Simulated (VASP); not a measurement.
# Be (P6_3/mmc) in VASP: relaxation of cell and atoms with PBE

Aim: the relaxation of cell and atoms of Be with PBE.

Everything below comes from runs of VASP 6.6.1. Logs are shortened: lines on timing, memory, paths and dates and some standing lists are left out, and cuts for length are marked.

### Step 1. The cell of the first run

Symmetry: P6_3/mmc, No. 194, hexagonal system. The conventional cell has a = 2.379 Å, b = 2.379 Å, c = 3.844 Å, α = 90.00°, β = 90.00°, γ = 120.00°. Be (site symmetry -6m2) has 12 Be at 2.36 to 2.38 Å within 3.1 Å.

### Step 2. Relaxation of cell and atoms, PBE

File INCAR:

```
SYSTEM = Be
  PREC = Accurate
  ENCUT = 600
  EDIFF = 1E-7
  ISMEAR = -1
  SIGMA = 0.1
  LREAL = .FALSE.
  LASPH = .TRUE.
  NELM = 120
  ALGO = Normal
  ISIF = 3
  LWAVE = .FALSE.
  LCHARG = .FALSE.
  GGA = PE
  IBRION = 2
  NSW = 80
  EDIFFG = -0.01
  GGA_COMPAT = .FALSE.
  NELMIN = 4
```

File KPOINTS:

```
regular mesh
0
G
  8 8 5
  0 0 0
```

File POSCAR:

```
Be
1.0
    1.1896467149     -2.0605285533      0.0000000000
    1.1896467149      2.0605285533      0.0000000000
    0.0000000000      0.0000000000      3.8438693216
Be
2
Direct
    0.3333333333      0.6666666667      0.2500000000
    0.6666666667      0.3333333333      0.7500000000
```

Potentials or basis: VASP PAW PBE potentials, release 64 (Be).

On the command line:

```bash
cat potpaw_PBE.64/Be/POTCAR > POTCAR
mpirun -np 1 vasp_std > vasp.out
```

OUTCAR:

```text
SYSTEM = Be
   PREC = Accurate
   ENCUT = 600
   EDIFF = 1E-7
   ISMEAR = -1
   LREAL = .FALSE.
   LASPH = .TRUE.
   NELM = 120
   ISIF = 3
   GGA = PE
   IBRION = 2
   NSW = 80
   EDIFFG = -0.01
   NELMIN = 4

 ion  position               nearest neighbor table
   1  0.333  0.667  0.250-   2 2.36   2 2.36   2 2.36   2 2.36   2 2.36   2 2.36
   2  0.667  0.333  0.750-   1 2.36   1 2.36   1 2.36   1 2.36   1 2.36   1 2.36

  LATTYP: Found a hexagonal cell.
 ALAT       =     2.3792934298
 C/A-ratio  =     1.6155507654

  Lattice vectors:

 A1 = (   1.1896467149,  -2.0605285533,   0.0000000000)
 A2 = (   1.1896467149,   2.0605285533,   0.0000000000)
 A3 = (   0.0000000000,   0.0000000000,   3.8438693216)

Analysis of symmetry for initial positions (statically):
=====================================================================
 Subroutine PRICEL returns:
 Original cell was already a primitive cell.

 Routine SETGRP: Setting up the symmetry group for a
 hexagonal supercell.

 Subroutine GETGRP returns: Found 24 space group operations
 (whereof 12 operations were pure point group operations)
 out of a pool of 24 trial point group operations.

The static configuration has the point symmetry D_3d.
 The point group associated with its full space group is D_6h.

Analysis of symmetry for dynamics (positions and initial velocities):
=====================================================================
 Subroutine PRICEL returns:
 Original cell was already a primitive cell.

 Routine SETGRP: Setting up the symmetry group for a
 hexagonal supercell.

 Subroutine GETGRP returns: Found 24 space group operations
 (whereof 12 operations were pure point group operations)
 out of a pool of 24 trial point group operations.

The dynamic configuration has the point symmetry D_3d.
 The point group associated with its full space group is D_6h.

 Subroutine INISYM returns: Found 24 space group operations
 (whereof 12 operations are pure point group operations),
 and found     1 'primitive' translations

----------------------------------------------------------------------------------------

                                     Primitive cell

  volume of cell :      18.8450

  direct lattice vectors                    reciprocal lattice vectors
     1.189646715 -2.060528553  0.000000000     0.420292843 -0.242656186  0.000000000
     1.189646715  2.060528553  0.000000000     0.420292843  0.242656186  0.000000000
     0.000000000  0.000000000  3.843869322     0.000000000  0.000000000  0.260154526

  length of vectors
[... 91 lines left out ...]
   TEBEG  =    0.0;   TEEND  =   0.0 temperature during run
   PSTRESS=    0.0 pullay stress
   NELECT =       4.0000    total number of electrons
   NUPDOWN=      -1.0000    fix difference up-down
   EMIN   =  10.00;   EMAX   =-10.00  energy-range for DOS
   EFERMI =   0.00;   METHOD = LEGACY
   ISMEAR =    -1;   SIGMA  =   0.10  broadening in eV -4-tet -1-fermi 0-gaus
   EFERMI_NEDOS =   21; number of points for ismear=-14 and -15
   IALGO  =     38    algorithm
   IMIX   =      4    mixing-type and parameters
     AMIX     =   0.40;   BMIX     =  1.00
     AMIX_MAG =   1.60;   BMIX_MAG =  1.00
  volume/ion in A,a.u.               =       9.42        63.59
  Fermi-wavevector in a.u.,A,eV,Ry     =   0.976554  1.845420 12.975310  0.953658
  Thomas-Fermi vector in A             =   2.107182
   LORBIT       =      0    0 simple, 1 ext, 2 COOP (PROOUT), +10 PAW based schemes
   GGA     = PE    functional components
   LHFCALC =     F    Hartree Fock is set to
   AEXX    =    0.0000 exact exchange contribution
   IVDW    =     0    specifies the selected vdW correction
   LEPSILON=     F    determine dielectric tensor
   LRPA    =     F    only Hartree local field effects (RPA)
 conjugate gradient relaxation of ions
 non-spin polarized calculation
  energy-cutoff  :      600.00
  volume of cell :       18.84
 maximum number of plane-waves:       648
 NGX is ok and might be reduce to    20

--------------------------------------- Ionic step        1  -------------------------------------------

 number of electron       4.0000000 magnetization

 Free energy of the ion-electron system (eV)
  ---------------------------------------------------
  ext. energy  EPLUGINS =         0.00000000
  ---------------------------------------------------
  free energy    TOTEN  =        -7.35678160 eV

  energy without entropy =       -7.34995389  energy(sigma->0) =       -7.35336775

------------------------ aborting loop because EDIFF is reached ----------------------------------------

  FORCE on cell =-STRESS in cart. coord.  units (eV):
  Direction    XX          YY          ZZ          XY          YZ          ZX
  --------------------------------------------------------------------------------------
  -------------------------------------------------------------------------------------
  Total       -1.8324141     -1.8324141     -1.8690244      0.0000000      0.0000000      0.0000000
  in kB     -155.7897739   -155.7897739   -158.9023403      0.0000000      0.0000000      0.0000000
  external PRESSURE =    -156.8272960 kB  Pullay stress =       0.0000000 kB
[... 239 lines left out ...]
--------------------------------------- Ionic step        8  -------------------------------------------

 number of electron       4.0000000 magnetization

 Free energy of the ion-electron system (eV)
  ---------------------------------------------------
  ext. energy  EPLUGINS =         0.00000000
  ---------------------------------------------------
  free energy    TOTEN  =        -7.52611805 eV

  energy without entropy =       -7.51612005  energy(sigma->0) =       -7.52111905

 E-fermi :   7.6505     XC(G=0): -10.6040

 val. band max:        6.5991188171   @ k =   0.3750   0.0000   0.0000
 cond. band min:       7.7287932293   @ k =   0.3750   0.0000   0.0000
 fundamental gap:      1.1296744122
 Fermi energy:         7.6504899681

 k-point     1 :       0.0000    0.0000    0.0000
  band No.  band energies     occupation
      1      -4.3287      2.00000
      2       2.4961      2.00000
      3       7.9662      0.08164
      4      23.1975      0.00000
      5      23.1975      0.00000
      6      25.9914      0.00000
[... 199 lines left out ...]
 k-point    24 :       0.3750    0.0000    0.4000
  band No.  band energies     occupation
      1       1.0286      2.00000
      2       2.6372      2.00000
      3      10.4307      0.00000
      4      12.0776      0.00000
      5      18.7776      0.00000
      6      19.1984      0.00000

 [... further k-points ...]
[... 5 lines left out ...]
  --------------------------------------------------------------------------------------
  -------------------------------------------------------------------------------------
  Total       -0.0024637     -0.0024637      0.0020564      0.0000000     -0.0000000      0.0000000
  in kB       -0.2494694     -0.2494694      0.2082288      0.0000000     -0.0000000      0.0000000
  external PRESSURE =      -0.0969033 kB  Pullay stress =       0.0000000 kB
[... 17 lines left out ...]
  FREE ENERGIE OF THE ION-ELECTRON SYSTEM (eV)
  ---------------------------------------------------
  free  energy   TOTEN  =        -7.5261180522 eV

  energy  without entropy=       -7.5161200500  energy(sigma->0) =       -7.52111905

 reached required accuracy - stopping structural energy minimisation
```

OSZICAR:

```text
N       E                     dE             d eps       ncg     rms          rms(c)
DAV:   1    -0.202969004705E+01   -0.20297E+01   -0.17386E+03   360   0.576E+02
DAV:   2    -0.734508495513E+01   -0.53154E+01   -0.51977E+01   540   0.672E+01
DAV:   3    -0.739336565430E+01   -0.48281E-01   -0.48249E-01   462   0.567E+00
DAV:   4    -0.739343911068E+01   -0.73456E-04   -0.73456E-04   576   0.230E-01
[... 49 lines left out ...]
       N       E                     dE             d eps       ncg     rms          rms(c)
DAV:   1    -0.752612080958E+01   -0.33637E-04   -0.16234E-04   420   0.172E-01    0.518E-03
DAV:   2    -0.752611957105E+01    0.12385E-05   -0.25844E-07   462   0.667E-03    0.325E-03
DAV:   3    -0.752611804147E+01    0.15296E-05   -0.18572E-07   384   0.874E-03    0.140E-04
DAV:   4    -0.752611805224E+01   -0.10768E-07   -0.77375E-10   192   0.489E-04
   8 F= -.75261181E+01 E0= -.75211191E+01  d E =-.308784E-04
```

Wall time 17 s (1 thread of Intel Xeon 8481C, shared host); peak memory 0.13 GiB.

Results:

```
Free energy                           : -7.5261 eV
Relaxed volume                        : 7.91 Å³/atom
Relaxed cell                          : a = 2.257 Å, b = 2.257 Å, c = 3.587 Å, α = 90.00°, β = 90.00°, γ = 120.00°
Space group after relaxing (to 0.1 Å) : P6_3/mmc (No. 194)
Energy gained by relaxing             : 84.7 meV/atom
Ionic steps                           : 8
Pressure after relaxing               : 0.0 GPa
Band gap on the k mesh                : zero (bands 2 and 3 overlap by 0.11 eV)
```

Step by step:
| step | energy change (eV) | largest force (eV/Å) | pressure (GPa) | volume (Å³) |
| --- | --- | --- | --- | --- |
| 1 | 0.0000 | 0.0000 | -15.68 | 18.84 |
| 2 | -0.1589 | 0.0000 | -4.30 | 16.44 |
| 3 | -0.1674 | 0.0000 | -0.34 | 15.87 |
| 4 | -0.1675 | 0.0000 | 0.08 | 15.81 |
| 5 | -0.1690 | 0.0000 | 0.17 | 15.80 |
| 6 | -0.1693 | 0.0000 | 0.28 | 15.78 |
| 7 | -0.1693 | 0.0000 | 0.29 | 15.78 |
| 8 | -0.1693 | 0.0000 | -0.01 | 15.82 |

Final structure:
```
CELL_PARAMETERS angstrom
1.12841 -1.95447 0.00000
1.12841 1.95447 0.00000
0.00000 0.00000 3.58716
ATOMIC_POSITIONS crystal
Be 0.33333 0.66667 0.25000
Be 0.66667 0.33333 0.75000
```

Caveat: the k points lie up to 0.40 Å⁻¹ apart in the final cell; the volume moved by over 15 % at a fixed basis, so the end points are rough.

The gap in the log of VASP goes by the Fermi energy; the results here count the filled bands.